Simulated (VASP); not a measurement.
# Fe (Fmmm) in VASP: a series of runs

Fe is run at these levels: LDA; tasks: single point.

Program: VASP 6.6.1. These are calculated values, not measurements. Logs are shortened: lines on timing, memory, paths and dates and some standing lists are left out, and cuts for length are marked.

## Step 1: The cell of the first run

Symmetry: Fmmm, No. 69, orthorhombic system. The conventional cell has a = 3.400 Å, b = 3.452 Å, c = 3.710 Å, α = 90.00°, β = 90.00°, γ = 90.00°. Fe (site symmetry mmm) has 12 Fe at 2.42 to 2.53 Å within 3.2 Å.

## Step 2: Single point, LDA, non-collinear spin, typed start

File INCAR:

```
SYSTEM = Fe
PREC = Accurate
ENCUT = 600
EDIFF = 1E-6
ISMEAR = 1
SIGMA = 0.1
LREAL = .FALSE.
LASPH = .TRUE.
NELM = 200
ALGO = Normal
ISIF = 2
LWAVE = .FALSE.
LCHARG = .FALSE.
LNONCOLLINEAR = .TRUE.
MAGMOM = 0 0 3.5 0 0 3.5
LORBIT = 11
LMAXMIX = 4
GGA = CA
NBANDS = 28
GGA_COMPAT = .FALSE.
```

File KPOINTS:

```
regular mesh
0
G
  6 6 4
  0 0 0
```

File POSCAR:

```
Fe
1.0
    1.7000753700     -1.7262356600      0.0000000000
    1.7000753700      1.7262356600      0.0000000000
    0.0000000000      0.0000000000      3.7097032500
Fe
2
Direct
    0.5000000000      0.5000000000      0.5000000000
    0.0000000000      0.0000000000      0.0000000000
```

Potentials or basis: VASP PAW LDA potentials, release 64 (Fe).

Command:

```sh
> cat potpaw_LDA.64/Fe/POTCAR > POTCAR
> mpirun -np 1 vasp_ncl > vasp.out
```

OUTCAR:

```text
SYSTEM = Fe
   PREC = Accurate
   ENCUT = 600
   EDIFF = 1E-6
   ISMEAR = 1
   LREAL = .FALSE.
   LASPH = .TRUE.
   NELM = 200
   ISIF = 2
   LNONCOLLINEAR = .TRUE.
   LORBIT = 11
   GGA = CA

 ion  position               nearest neighbor table
   1  0.500  0.500  0.500-   2 2.52   2 2.52   2 2.52   2 2.52   2 2.53   2 2.53   2 2.53   2 2.53

   2  0.000  0.000  0.000-   1 2.52   1 2.52   1 2.52   1 2.52   1 2.53   1 2.53   1 2.53   1 2.53

  LATTYP: Found a base centered orthorhombic cell.
 ALAT       =     3.4001507400
 B/A-ratio  =     1.0153877237
 C/A-ratio  =     1.0910408196

  Lattice vectors:

 A1 = (   1.7000753700,  -1.7262356600,   0.0000000000)
 A2 = (   1.7000753700,   1.7262356600,   0.0000000000)
 A3 = (   0.0000000000,   0.0000000000,   3.7097032500)

Analysis of symmetry for initial positions (statically):
=====================================================================
 Subroutine PRICEL returns following result:

  LATTYP: Found a face centered orthorhombic cell.
 ALAT       =     3.4001507400
 B/A-ratio  =     1.0153877237
 C/A-ratio  =     1.0910408196
[... 12 lines left out ...]
 Subroutine GETGRP returns: Found  8 space group operations
 (whereof  8 operations were pure point group operations)
 out of a pool of  8 trial point group operations.

The static configuration has the point symmetry D_2h.

Analysis of symmetry for dynamics (positions and initial velocities):
=====================================================================
 Subroutine PRICEL returns following result:

  LATTYP: Found a face centered orthorhombic cell.
 ALAT       =     3.4001507400
 B/A-ratio  =     1.0153877237
 C/A-ratio  =     1.0910408196
[... 12 lines left out ...]
 Subroutine GETGRP returns: Found  8 space group operations
 (whereof  8 operations were pure point group operations)
 out of a pool of  8 trial point group operations.

The dynamic configuration has the point symmetry D_2h.

Analysis of structural, dynamic, and magnetic symmetry:
=====================================================================
 Subroutine PRICEL returns following result:

  LATTYP: Found a face centered orthorhombic cell.
 ALAT       =     3.4001507400
 B/A-ratio  =     1.0153877237
 C/A-ratio  =     1.0910408196
[... 12 lines left out ...]
 Subroutine GETGRP returns: Found  4 space group operations
 (whereof  4 operations were pure point group operations)
 out of a pool of  8 trial point group operations.

The overall configuration has the point symmetry C_2h.

 Subroutine INISYM returns: Found  4 space group operations
 (whereof  4 operations are pure point group operations),
 and found     2 'primitive' translations
[... 119 lines left out ...]
   LHFCALC =     F    Hartree Fock is set to
   AEXX    =    0.0000 exact exchange contribution
   IVDW    =     0    specifies the selected vdW correction
   LEPSILON=     F    determine dielectric tensor
   LRPA    =     F    only Hartree local field effects (RPA)
 Methfessel and Paxton  Order N= 1 SIGMA  =   0.10
  energy-cutoff  :      600.00
  volume of cell :       21.77
 maximum number of plane-waves:      1484
   NGX =  9   NGY =  9   NGZ = 15

 number of electron      15.9999997 magnetization       0.0000000     -0.0000000      2.4532377

 number of electron      15.9999997 magnetization      -0.0000000     -0.0000000      2.4359965

 number of electron      15.9999997 magnetization       0.0000000      0.0000000      2.4354196

 Free energy of the ion-electron system (eV)
  ---------------------------------------------------
  ext. energy  EPLUGINS =         0.00000000
  ---------------------------------------------------
  free energy    TOTEN  =       -18.23087773 eV

  energy without entropy =      -18.23138711  energy(sigma->0) =      -18.23104752

 E-fermi :   6.1110     XC(G=0): -13.6776

 val. band max:        6.1104976292   @ k =   0.1667  -0.3333   0.0000
 cond. band min:       6.1150451363   @ k =   0.3333   0.1667   0.0000
 fundamental gap:      0.0045475071
 Fermi energy:         6.1109732426

 k-point     1 :       0.0000    0.0000    0.0000
  band No.  band energies     occupation
      1      -2.5833      1.00000
      2      -2.3333      1.00000
      3       1.0374      1.00000
      4       1.8760      1.00000
      5       1.8840      1.00000
      6       2.6971      1.00000
[... 733 lines left out ...]
     27      18.9433      0.00000
     28      19.4566      0.00000

 [... further k-points ...]
[... 5 lines left out ...]
  --------------------------------------------------------------------------------------
  -------------------------------------------------------------------------------------
  Total       -2.3394194     -2.5442752     -4.5461056      0.0000017      0.0000000      0.0000000
  in kB     -172.1397825   -187.2135338   -334.5127472      0.0001286      0.0000000      0.0000000
  external PRESSURE =    -231.2886878 kB  Pullay stress =       0.0000000 kB

 VOLUME and BASIS-vectors are now :
 -----------------------------------------------------------------------------
  energy-cutoff  :      600.00
  volume of cell :       21.77
      direct lattice vectors                 reciprocal lattice vectors
     1.700075370 -1.726235660  0.000000000     0.294104608 -0.289647591  0.000000000
     1.700075370  1.726235660  0.000000000     0.294104608  0.289647591  0.000000000
     0.000000000  0.000000000  3.709703250     0.000000000  0.000000000  0.269563340

 POSITION                                       TOTAL-FORCE (eV/Angst)
 -----------------------------------------------------------------------------------
      1.70008      0.00000      1.85485         0.000000     -0.000000     -0.000000
      0.00000      0.00000      0.00000        -0.000000      0.000000      0.000000
 -----------------------------------------------------------------------------------
    total drift:                                0.000000      0.000000      0.000000

  FREE ENERGIE OF THE ION-ELECTRON SYSTEM (eV)
  ---------------------------------------------------
  free  energy   TOTEN  =       -18.2308777347 eV

  energy  without entropy=      -18.2313871050  energy(sigma->0) =      -18.23104752

 total charge

# of ion       s       p       d       tot
------------------------------------------
    1        0.509   0.564   6.296   7.368
    2        0.509   0.564   6.296   7.368
--------------------------------------------------
tot          1.019   1.127  12.591  14.737

 magnetization (x)

# of ion       s       p       d       tot
------------------------------------------
    1        0.000   0.000   0.000   0.000
    2        0.000   0.000   0.000   0.000
--------------------------------------------------
tot          0.000   0.000   0.000   0.000

 magnetization (y)

# of ion       s       p       d       tot
------------------------------------------
    1        0.000   0.000   0.000   0.000
    2        0.000   0.000  -0.000   0.000
--------------------------------------------------
tot          0.000   0.000  -0.000   0.000

 magnetization (z)

# of ion       s       p       d       tot
------------------------------------------
    1       -0.003  -0.004   1.200   1.193
    2       -0.003  -0.004   1.200   1.193
--------------------------------------------------
tot         -0.006  -0.008   2.400   2.387
```

OSZICAR:

```text
N       E                     dE             d eps       ncg     rms          rms(c)
DAV:   1     0.124545671549E+03    0.12455E+03   -0.73911E+03  3472   0.173E+03
DAV:   2    -0.118728594818E+02   -0.13642E+03   -0.12672E+03  3364   0.329E+02
DAV:   3    -0.197617386204E+02   -0.78889E+01   -0.68781E+01  3532   0.113E+02
[... 11 lines left out ...]
DAV:  15    -0.182308533156E+02   -0.39448E-04   -0.65018E-05  4112   0.103E-01    0.337E-02
DAV:  16    -0.182308706729E+02   -0.17357E-04   -0.17114E-05  3844   0.715E-02    0.146E-02
DAV:  17    -0.182308760899E+02   -0.54170E-05   -0.59331E-06  3868   0.442E-02    0.636E-03
DAV:  18    -0.182308776629E+02   -0.15730E-05   -0.15808E-06  2888   0.237E-02    0.142E-03
DAV:  19    -0.182308777347E+02   -0.71800E-07   -0.18408E-07  1776   0.580E-03
   1 F= -.18230878E+02 E0= -.18231048E+02  d E =0.509370E-03  mag=    -0.0000    -0.0000     2.4349
```

stdout:

```text
POSCAR found type information on POSCAR Fe
 POSCAR found :  1 types and       2 ions
 scaLAPACK will be used
 LDA part: xc-table for (Slater(with rela. corr.)+CA(PZ))
 , standard interpolation
 POSCAR, INCAR and KPOINTS ok, starting setup
 FFT: planning ... GRIDC
 FFT: planning ... GRID_SOFT
 FFT: planning ... GRID
 WAVECAR not read
 entering main loop
```

It took 3.4 min on 1 thread of Intel Xeon 8259CL, shared host; peak memory 0.2 GiB.

What came out:

```
Free energy                                           : -18.2309 eV
Pressure                                              : -23.1 GPa
Band gap on the k mesh                                : zero (bands 16 and 17 overlap by 1.93 eV)
Net moment                                            : 2.44 μB per cell
Valence electrons inside the program's atomic spheres : Fe 7.37
```

Stress tensor (GPa, compression positive):
```
-17.21   0.00   0.00
  0.00 -18.72   0.00
  0.00   0.00 -33.45
```

Levels at points of the mesh, in eV from the Fermi level:
| k point | band 13 | band 14 | band 15 | band 16 | band 17 | band 18 | band 19 | band 20 |
| --- | --- | --- | --- | --- | --- | --- | --- | --- |
| (0.00, 0.00, 0.00) | -0.80 | -0.46 | 0.17 | 0.20 | 0.54 | 0.61 | 0.94 | 1.59 |
| (0.50, 0.00, 0.00) | -1.28 | -1.28 | -0.49 | -0.49 | 0.04 | 0.04 | 0.50 | 0.50 |
| (0.00, 0.50, 0.00) | -1.28 | -1.28 | -0.49 | -0.49 | 0.04 | 0.04 | 0.50 | 0.50 |
| (0.50, 0.50, 0.00) | 0.86 | 0.88 | 1.39 | 1.44 | 1.52 | 1.52 | 1.97 | 2.00 |
| (0.00, 0.00, 0.50) | -0.75 | -0.75 | -0.73 | -0.73 | -0.14 | -0.14 | 0.21 | 0.21 |
| (0.50, 0.00, 0.50) | 0.04 | 0.04 | 0.18 | 0.18 | 0.28 | 0.28 | 0.41 | 0.41 |
| (0.00, 0.50, 0.50) | 0.04 | 0.04 | 0.18 | 0.18 | 0.28 | 0.28 | 0.41 | 0.41 |
| (0.50, 0.50, 0.50) | -0.91 | -0.91 | 0.34 | 0.34 | 0.87 | 0.87 | 1.99 | 1.99 |

Moments on the atoms (μB; x, y, z):
```
Fe  0.00 0.00 1.19
Fe  0.00 0.00 1.19
```

Caveat: the k points lie up to 0.43 Å⁻¹ apart, too coarse for converged energies and pressures of a metal.

## Step 3: Single point, LDA, non-collinear spin, typed start

INCAR, as its differences from that of step 2:

```diff
@@ -14,3 +14,3 @@
 LNONCOLLINEAR = .TRUE.
-MAGMOM = 0 0 3.5 0 0 3.5
+MAGMOM = 2.475 2.475 0 2.475 2.475 0
 LORBIT = 11
```

File KPOINTS:

```
Automatic mesh
0
G
  6 6 4
  0 0 0
```

POSCAR is that of step 2.

Potentials or basis: VASP PAW LDA potentials, release 64 (Fe).

Command:

```sh
> cat potpaw_LDA.64/Fe/POTCAR > POTCAR
> mpirun -np 1 vasp_ncl > vasp.out
```

OUTCAR:

```text
SYSTEM = Fe
   PREC = Accurate
   ENCUT = 600
   EDIFF = 1E-6
   ISMEAR = 1
   LREAL = .FALSE.
   LASPH = .TRUE.
   NELM = 200
   ISIF = 2
   LNONCOLLINEAR = .TRUE.
   LORBIT = 11
   GGA = CA

 ion  position               nearest neighbor table
   1  0.500  0.500  0.500-   2 2.52   2 2.52   2 2.52   2 2.52   2 2.53   2 2.53   2 2.53   2 2.53

   2  0.000  0.000  0.000-   1 2.52   1 2.52   1 2.52   1 2.52   1 2.53   1 2.53   1 2.53   1 2.53

  LATTYP: Found a base centered orthorhombic cell.
 ALAT       =     3.4001507400
 B/A-ratio  =     1.0153877237
 C/A-ratio  =     1.0910408196

  Lattice vectors:

 A1 = (   1.7000753700,  -1.7262356600,   0.0000000000)
 A2 = (   1.7000753700,   1.7262356600,   0.0000000000)
[... 999 lines left out ...]
      1.70008      0.00000      1.85485        -0.000000      0.000000      0.000000
      0.00000      0.00000      0.00000         0.000000     -0.000000     -0.000000
 -----------------------------------------------------------------------------------
    total drift:                                0.000000      0.000000      0.000000

  FREE ENERGIE OF THE ION-ELECTRON SYSTEM (eV)
  ---------------------------------------------------
  free  energy   TOTEN  =       -18.2308777361 eV

  energy  without entropy=      -18.2313871085  energy(sigma->0) =      -18.23104753

 total charge

# of ion       s       p       d       tot
------------------------------------------
    1        0.509   0.564   6.296   7.368
    2        0.509   0.564   6.296   7.368
--------------------------------------------------
tot          1.019   1.127  12.591  14.737

 magnetization (x)

# of ion       s       p       d       tot
------------------------------------------
    1       -0.002  -0.003   0.849   0.844
    2       -0.002  -0.003   0.849   0.844
--------------------------------------------------
tot         -0.004  -0.005   1.697   1.688

 magnetization (y)

# of ion       s       p       d       tot
------------------------------------------
    1       -0.002  -0.003   0.849   0.844
    2       -0.002  -0.003   0.849   0.844
--------------------------------------------------
tot         -0.004  -0.005   1.697   1.688

 magnetization (z)

# of ion       s       p       d       tot
------------------------------------------
    1        0.000   0.000  -0.000  -0.000
    2        0.000   0.000  -0.000  -0.000
--------------------------------------------------
tot          0.000   0.000  -0.000  -0.000
```

Run time: 4.1 min. Hardware: 1 thread of Intel Xeon 8259CL, shared host; peak memory 0.21 GiB.

What came out:

```yaml
Free_energy: -18.2309 eV
Pressure: -23.1 GPa
Band_gap_on_the_k_mesh: zero (bands 16 and 17 overlap by 1.93 eV)
Net_moment: 2.44 μB per cell
Valence_electrons_inside_the_program's_atomic_spheres: Fe 7.37
```

Moments on the atoms (μB; x, y, z):
```
Fe  0.84 0.84 0.00
Fe  0.84 0.84 0.00
```

Caveat: the k points lie up to 0.43 Å⁻¹ apart, too coarse for converged energies and pressures of a metal.
